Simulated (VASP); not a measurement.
# W3O (Pm-3m) in VASP: single point with PBE

Aim: the single point of W3O with PBE.

Program: VASP 6.6.1. These are calculated values, not measurements. Logs are shortened: lines on timing, memory, paths and dates and some standing lists are left out, and cuts for length are marked.

### 1 The cell of the first run

It takes space group Pm-3m (No. 221, cubic). Conventional cell: a = 3.787 Å, b = 3.787 Å, c = 3.787 Å, α = 90.00°, β = 90.00°, γ = 90.00°. W (site symmetry 4/mmm) has 8 W at 2.68 Å and 4 O at 2.68 Å within 3.5 Å. Within 3.5 Å of O (site symmetry m-3m) lie 12 W at 2.68 Å.

### 2 Single point, PBE, collinear spin, zero start

Contents of INCAR:

```
SYSTEM = W3O
PREC = Accurate
ENCUT = 600
EDIFF = 1E-6
ISMEAR = 0
SIGMA = 0.1
LREAL = .FALSE.
LASPH = .TRUE.
NELM = 200
ALGO = Normal
ISIF = 2
LWAVE = .FALSE.
LCHARG = .FALSE.
ISPIN = 2
MAGMOM = 0 0 0 0
LORBIT = 11
LMAXMIX = 4
GGA = PE
NBANDS = 36
GGA_COMPAT = .FALSE.
```

Contents of KPOINTS:

```
regular mesh
0
G
  6 6 6
  0 0 0
```

Contents of POSCAR:

```
W3O
1.0
    3.7874369900      0.0000000000      0.0000000000
    0.0000000000      3.7874369900      0.0000000000
    0.0000000000      0.0000000000      3.7874369900
W O
3 1
Direct
    0.0000000000      0.5000000000      0.5000000000
    0.5000000000      0.0000000000      0.5000000000
    0.5000000000      0.5000000000      0.0000000000
    0.0000000000      0.0000000000      0.0000000000
```

Potentials or basis: VASP PAW PBE potentials, release 64 (W_sv, O).

On the command line:

```console
cat potpaw_PBE.64/W_sv/POTCAR potpaw_PBE.64/O/POTCAR > POTCAR
mpirun -np 1 vasp_std > vasp.out
```

OUTCAR:

```text
SYSTEM = W3O
   PREC = Accurate
   ENCUT = 600
   EDIFF = 1E-6
   ISMEAR = 0
   LREAL = .FALSE.
   LASPH = .TRUE.
   NELM = 200
   ISIF = 2
   ISPIN = 2
   LORBIT = 11
   GGA = PE

 ion  position               nearest neighbor table
   1  0.000  0.500  0.500-   2 2.68   3 2.68   4 2.68   3 2.68   4 2.68   2 2.68   4 2.68   4 2.68
                             2 2.68   3 2.68   3 2.68   2 2.68
   2  0.500  0.000  0.500-   1 2.68   3 2.68   4 2.68   3 2.68   4 2.68   1 2.68   3 2.68   3 2.68
                             1 2.68   4 2.68   4 2.68   1 2.68
   3  0.500  0.500  0.000-   1 2.68   2 2.68   4 2.68   1 2.68   2 2.68   2 2.68   4 2.68   2 2.68
                             1 2.68   4 2.68   1 2.68   4 2.68
   4  0.000  0.000  0.000-   1 2.68   2 2.68   3 2.68   1 2.68   2 2.68   1 2.68   3 2.68   1 2.68
                             2 2.68   3 2.68   2 2.68   3 2.68

  LATTYP: Found a simple cubic cell.
 ALAT       =     3.7874369900

  Lattice vectors:

 A1 = (   3.7874369900,   0.0000000000,   0.0000000000)
 A2 = (   0.0000000000,   3.7874369900,   0.0000000000)
 A3 = (   0.0000000000,   0.0000000000,   3.7874369900)

Analysis of symmetry for initial positions (statically):
=====================================================================
 Subroutine PRICEL returns:
 Original cell was already a primitive cell.

 Routine SETGRP: Setting up the symmetry group for a
 simple cubic supercell.

 Subroutine GETGRP returns: Found 48 space group operations
 (whereof 48 operations were pure point group operations)
 out of a pool of 48 trial point group operations.

The static configuration has the point symmetry O_h .

Analysis of symmetry for dynamics (positions and initial velocities):
=====================================================================
 Subroutine PRICEL returns:
 Original cell was already a primitive cell.

 Routine SETGRP: Setting up the symmetry group for a
 simple cubic supercell.

 Subroutine GETGRP returns: Found 48 space group operations
 (whereof 48 operations were pure point group operations)
 out of a pool of 48 trial point group operations.

The dynamic configuration has the point symmetry O_h .

Analysis of structural, dynamic, and magnetic symmetry:
=====================================================================
 Subroutine PRICEL returns:
 Original cell was already a primitive cell.

 Routine SETGRP: Setting up the symmetry group for a
 simple cubic supercell.

 Subroutine GETGRP returns: Found 48 space group operations
 (whereof 48 operations were pure point group operations)
 out of a pool of 48 trial point group operations.

The overall configuration has the point symmetry O_h .

 Subroutine INISYM returns: Found 48 space group operations
 (whereof 48 operations are pure point group operations),
 and found     1 'primitive' translations

----------------------------------------------------------------------------------------

                                     Primitive cell

  volume of cell :      54.3296

  direct lattice vectors                    reciprocal lattice vectors
     3.787436990  0.000000000  0.000000000     0.264030795  0.000000000  0.000000000
     0.000000000  3.787436990  0.000000000     0.000000000  0.264030795  0.000000000
     0.000000000  0.000000000  3.787436990     0.000000000  0.000000000  0.264030795

  length of vectors
     3.787436990  3.787436990  3.787436990     0.264030795  0.264030795  0.264030795

  position of ions in fractional coordinates (direct lattice)
     0.000000000  0.500000000  0.500000000
     0.500000000  0.000000000  0.500000000
     0.500000000  0.500000000  0.000000000
     0.000000000  0.000000000  0.000000000

  ion indices of the primitive-cell ions
   primitive index   ion index
                 1           1
                 2           2
                 3           3
                 4           4

----------------------------------------------------------------------------------------

 KPOINTS: regular mesh

Automatic generation of k-mesh.
 Grid dimensions read from file:
 generate k-points for:    6    6    6

 Generating k-lattice:

  Cartesian coordinates                     Fractional coordinates (reciprocal lattice)
     0.044005133  0.000000000  0.000000000     0.166666667  0.000000000  0.000000000
     0.000000000  0.044005133  0.000000000     0.000000000  0.166666667  0.000000000
     0.000000000  0.000000000  0.044005133     0.000000000  0.000000000  0.166666667

  Length of vectors
     0.044005133  0.044005133  0.044005133

  Shift w.r.t. Gamma in fractional coordinates (k-lattice)
     0.000000000  0.000000000  0.000000000

 Subroutine IBZKPT returns following result:
 ===========================================

 Found     20 irreducible k-points:

 Following reciprocal coordinates:
            Coordinates               Weight
  0.000000  0.000000  0.000000      1.000000
  0.166667  0.000000  0.000000      6.000000
  0.333333  0.000000  0.000000      6.000000
  0.500000  0.000000  0.000000      3.000000
  0.166667  0.166667  0.000000     12.000000
  0.333333  0.166667  0.000000     24.000000
[... 12 lines left out ...]
  0.500000  0.500000  0.333333      6.000000
  0.500000  0.500000  0.500000      1.000000
   k-points           NKPTS =     20   k-points in BZ     NKDIM =     20   number of bands    NBANDS=     36
   number of dos      NEDOS =    301   number of ions     NIONS =      4
   total plane-waves  NPLWV =  27000
   dimension x,y,z NGX =    30 NGY =   30 NGZ =   30
   dimension x,y,z NGXF=    60 NGYF=   60 NGZF=   60
   ions per type =               3   1
   NGX,Y,Z   is equivalent  to a cutoff of  13.17, 13.17, 13.17 a.u.
   NGXF,Y,Z  is equivalent  to a cutoff of  26.34, 26.34, 26.34 a.u.
 SYSTEM =  W3O
   PREC   = accura    normal or accurate (medium, high low for compatibility)
   ISTART =      0    job   : 0-new  1-cont  2-samecut
   ICHARG =      2    charge: 1-file 2-atom 10-const
   ISPIN  =      2    spin polarized calculation?
   LNONCOLLINEAR =      F non collinear calculations
   LSORBIT =      F    spin-orbit coupling
   LASPH  =      T    aspherical Exc in radial PAW
   ENCUT  =  600.0 eV  44.10 Ry    6.64 a.u.   7.56  7.56  7.56*2*pi/ulx,y,z
   NELM   =    200;   NELMIN=  2; NELMDL= -5     # of ELM steps
   EDIFF  = 0.1E-05   stopping-criterion for ELM
   LREAL  =      F    real-space projection
   EDIFFG = 0.1E-04   stopping-criterion for IOM
   NSW    =      0    number of steps for IOM
   IBRION =     -1    ionic relax: 0-MD 1-quasi-New 2-CG
   NFREE  =      0    steps in history (QN), initial steepest desc. (CG)
   ISIF   =      2    stress and relaxation
   ISYM   =      2    0-nonsym 1-usesym 2-fastsym
   POTIM  = 0.5000    time-step for ionic-motion
   TEBEG  =    0.0;   TEEND  =   0.0 temperature during run
   PSTRESS=    0.0 pullay stress
   NELECT =      48.0000    total number of electrons
   NUPDOWN=      -1.0000    fix difference up-down
   EMIN   =  10.00;   EMAX   =-10.00  energy-range for DOS
   EFERMI =   0.00;   METHOD = LEGACY
   ISMEAR =     0;   SIGMA  =   0.10  broadening in eV -4-tet -1-fermi 0-gaus
   EFERMI_NEDOS =   21; number of points for ismear=-14 and -15
   IALGO  =     38    algorithm
   IMIX   =      4    mixing-type and parameters
     AMIX     =   0.40;   BMIX     =  1.00
     AMIX_MAG =   1.60;   BMIX_MAG =  1.00
  volume/ion in A,a.u.               =      13.58        91.66
  Fermi-wavevector in a.u.,A,eV,Ry     =   1.570881  2.968534 33.574630  2.467666
  Thomas-Fermi vector in A             =   2.672548
   LORBIT       =     11    0 simple, 1 ext, 2 COOP (PROOUT), +10 PAW based schemes
   GGA     = PE    functional components
   LHFCALC =     F    Hartree Fock is set to
   AEXX    =    0.0000 exact exchange contribution
   IVDW    =     0    specifies the selected vdW correction
   LEPSILON=     F    determine dielectric tensor
   LRPA    =     F    only Hartree local field effects (RPA)
 spin polarized calculation
 Gauss-broadening in eV      SIGMA  =   0.10
  energy-cutoff  :      600.00
  volume of cell :       54.33
 maximum number of plane-waves:      1856
   NGX = 15   NGY = 15   NGZ = 15

 number of electron      47.9999992 magnetization      -0.0000028

 number of electron      47.9999992 magnetization       0.0000002

 Free energy of the ion-electron system (eV)
  ---------------------------------------------------
  ext. energy  EPLUGINS =         0.00000000
  ---------------------------------------------------
  free energy    TOTEN  =       -39.89152863 eV

  energy without entropy =      -39.87987001  energy(sigma->0) =      -39.88569932

 E-fermi :  11.2931     XC(G=0): -13.4468

 val. band max:       11.1734236473   @ k =   0.3333   0.0000   0.0000
 cond. band min:      11.2999423740   @ k =   0.5000   0.3333   0.1667
 fundamental gap:      0.1265187267
 Fermi energy:        11.2930833684

 spin component 1

 k-point     1 :       0.0000    0.0000    0.0000
  band No.  band energies     occupation
      1     -63.2244      1.00000
      2     -62.9872      1.00000
      3     -62.9872      1.00000
      4     -28.0867      1.00000
      5     -28.0867      1.00000
      6     -28.0867      1.00000
[... 769 lines left out ...]
     35      16.8138      0.00000
     36      22.0608      0.00000
 Fermi energy:        11.2930833684

 spin component 2

 k-point     1 :       0.0000    0.0000    0.0000
  band No.  band energies     occupation
      1     -63.2244      1.00000
      2     -62.9872      1.00000
      3     -62.9872      1.00000
      4     -28.0867      1.00000
      5     -28.0867      1.00000
      6     -28.0867      1.00000
[... 769 lines left out ...]
     35      16.8138      0.00000
     36      22.0608      0.00000

------------------------ aborting loop because EDIFF is reached ----------------------------------------

  FORCE on cell =-STRESS in cart. coord.  units (eV):
  Direction    XX          YY          ZZ          XY          YZ          ZX
  --------------------------------------------------------------------------------------
  -------------------------------------------------------------------------------------
  Total        7.7511550      7.7511550      7.7511550      0.0000000     -0.0000000      0.0000000
  in kB      228.5813287    228.5813287    228.5813287      0.0000000     -0.0000000      0.0000000
  external PRESSURE =     228.5813287 kB  Pullay stress =       0.0000000 kB

 VOLUME and BASIS-vectors are now :
 -----------------------------------------------------------------------------
  energy-cutoff  :      600.00
  volume of cell :       54.33
      direct lattice vectors                 reciprocal lattice vectors
     3.787436990  0.000000000  0.000000000     0.264030795  0.000000000  0.000000000
     0.000000000  3.787436990  0.000000000     0.000000000  0.264030795  0.000000000
     0.000000000  0.000000000  3.787436990     0.000000000  0.000000000  0.264030795

 POSITION                                       TOTAL-FORCE (eV/Angst)
 -----------------------------------------------------------------------------------
      0.00000      1.89372      1.89372         0.000000      0.000000      0.000000
      1.89372      0.00000      1.89372         0.000000      0.000000      0.000000
      1.89372      1.89372      0.00000         0.000000      0.000000      0.000000
      0.00000      0.00000      0.00000         0.000000      0.000000      0.000000
 -----------------------------------------------------------------------------------
    total drift:                                0.000000      0.000000     -0.000000

  FREE ENERGIE OF THE ION-ELECTRON SYSTEM (eV)
  ---------------------------------------------------
  free  energy   TOTEN  =       -39.8915286326 eV

  energy  without entropy=      -39.8798700073  energy(sigma->0) =      -39.88569932

 total charge

# of ion       s       p       d       tot
------------------------------------------
    1        2.436   6.265   3.528  12.229
    2        2.436   6.265   3.528  12.229
    3        2.436   6.265   3.528  12.229
    4        1.666   3.130   0.000   4.796
--------------------------------------------------
tot          8.974  21.924  10.584  41.483

 magnetization (x)

# of ion       s       p       d       tot
------------------------------------------
    1       -0.000  -0.000   0.000   0.000
    2       -0.000  -0.000   0.000   0.000
    3       -0.000  -0.000   0.000   0.000
    4       -0.000  -0.000   0.000  -0.000
--------------------------------------------------
tot         -0.000  -0.000   0.000   0.000
```

Run time: 2.3 min. Hardware: 1 thread of Intel Xeon 8481C, shared host; peak memory 0.23 GiB.

Results:

| Item | Value |
| --- | --- |
| Free energy | -39.8915 eV |
| Pressure | 22.9 GPa |
| Band gap on the k mesh | zero (filled and empty bands overlap) |
| Net moment | 0.00 μB per cell |
| Valence electrons inside the program's atomic spheres | W 12.23; O 4.80 |

Caveat: the cell stands under pressure; spin-orbit coupling is left out, which moves the levels of the heavy elements.

The gap in the log of VASP goes by the Fermi energy; the results here count the filled bands.